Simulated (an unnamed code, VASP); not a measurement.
**Two plane-wave programs on TePdO**

The input INCAR:

```
PREC = Accurate
ENCUT = 520
EDIFF = 1E-6
ISMEAR = -1
SIGMA = 0.02
LREAL = F
LASPH = T
NELM = 100
ALGO = Normal
ISIF = 2
LWAVE = F
LCHARG = F
LDIPOL = T
IDIPOL = 3
DIPOL = 0.5 0.5 0.300
GGA = PE
NBANDS = 18
```

Contents of KPOINTS:

```
regular mesh
0
Gamma
  12 12 1
```

The input POSCAR:

```
TePdO
1.0
    3.2558713627      0.0000000000      0.0000000000
   -1.6279356814      2.8196673116      0.0000000000
    0.0000000000      0.0000000000     30.0351639208
Pd O Te
1 1 1
Direct
    0.3333333333      0.6666666667      0.3137123846
    0.6666666667      0.3333333333      0.3439611657
    0.6666666667      0.3333333333      0.2412727671
```

Input for the unnamed code:

```yaml
crystal:
  lattice:
    - [3.2558713627, 0.0, 0.0]
    - [-1.6279356814, 2.8196673116, 0.0]
    - [0.0, 0.0, 30.0351639208]
  atoms:
    - { symbol: Pd, position: [0.3333333333, 0.6666666667, 0.3137123846] }
    - { symbol: O, position: [0.6666666667, 0.3333333333, 0.3439611657] }
    - { symbol: Te, position: [0.6666666667, 0.3333333333, 0.2412727671] }
  periodic: [true, true, false]
kpoints:
  mp_grid: { grid: [12, 12, 1] }
  band_path:
    path:
      - [0, 0, 0]
      - [0.5, 0, 0]
      - [0.3333333333333, 0.3333333333333, 0]
      - [0, 0, 0]
    npoints: 10
hamiltonian:
  xc: pbe
scf:
  occupations: { method: fermi_dirac, width: 0.02 }
  n_extra_bands: 4
output:
  forces: true
  stress: true
  eigenvalues: true
```

Alike in both runs: task single point; functional PBE; k mesh 12 × 12 × 1; occupations fermi-dirac, width 0.02 eV; no spin polarisation.

```csv
,VASP,unnamed code
version,VASP 6.6.1,unnamed code
potentials or method,"VASP PAW PBE potentials, release 64 (Pd, O, Te)","plane waves, PAW"
plane-wave cutoff (eV),520,420
valence electrons in the cell,22,40
```

```csv
,VASP,unnamed code,unnamed code less VASP
rms of the force components (eV/Å),0.098,0.097,-0.0014
```

Atom by atom the forces differ by 0.006 eV/Å (rms over components). VASP's potentials hold 22 valence electrons a cell and the unnamed code's 40, so a difference there can come from the potentials and not from the codes.

Spin-orbit coupling is off throughout.

Time and hardware:

- unnamed code: 2.3 s of wall time on 4 threads of an AMD EPYC 9B45 (Zen 5), started by `dft run input.yaml --threads 4 --pin off --max-ram 5529MiB --backend cpu --events-out ev --progress --plain --runs-dir out`.

Each time is that of a single run on a host shared with other jobs, which can slow it. A run may also have computed things that aren't shown. The unnamed code was a development build. These times show the scale of the cost.
